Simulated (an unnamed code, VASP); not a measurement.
Two plane-wave programs on SnO

```xyz
4
Lattice="3.8229 0.0006 0.0000 -0.0006 3.8229 0.0000 0.0000 0.0000 22.3616" Properties=species:S:1:pos:R:3 pbc="T T T"
Sn    2.9161    0.9072   10.0000
Sn    1.0043    2.8184   12.3616
O     1.0037    0.9078   11.1808
O     2.9148    2.8196   11.1808
```

Alike in both runs: functional PBE; dispersion D3(BJ); k mesh 7 × 7 × 1; occupations gaussian, width 0.05 eV; no spin polarisation.

The unnamed code relaxed the structure, and its values are those at the end. VASP's run is a single point on that final structure, the one shown.

```csv
,VASP,unnamed code
version,VASP 6.6.1,unnamed code
potentials or method,"VASP PAW PBE potentials, release 64 (Sn_d, O_h)","scalar-relativistic, plane waves, PAW"
plane-wave cutoff (eV),1000,420
valence electrons in the cell,40,40
```

```csv
,VASP,unnamed code,unnamed code less VASP
gap on the k mesh at the Fermi level (eV),3.06,3.07,+0.008
rms of the force components (eV/Å),0.035,0.004,-0.0310
```

The unnamed code's warnings: published levels not confirmed.

Time and hardware:

|  | unnamed code | VASP |
| --- | --- | --- |
| wall time | 9.9 s | not given |
| run on | 1 thread | 1 core |
| processor | Intel Xeon 6975P-C (Granite Rapids) | Intel Xeon Platinum 8375C (Ice Lake) |
| launch command | `dft run input.yaml --threads 1 --pin off --max-ram 2211MiB --backend cpu --events-out ev --progress --plain --runs-dir out` | `mpirun -np 1 vasp_std > vasp.out` |

Each time is that of a single run on a host shared with other jobs, which can slow it. The unnamed code's time covers its whole relaxation, of 2 steps. The unnamed code was a development build.
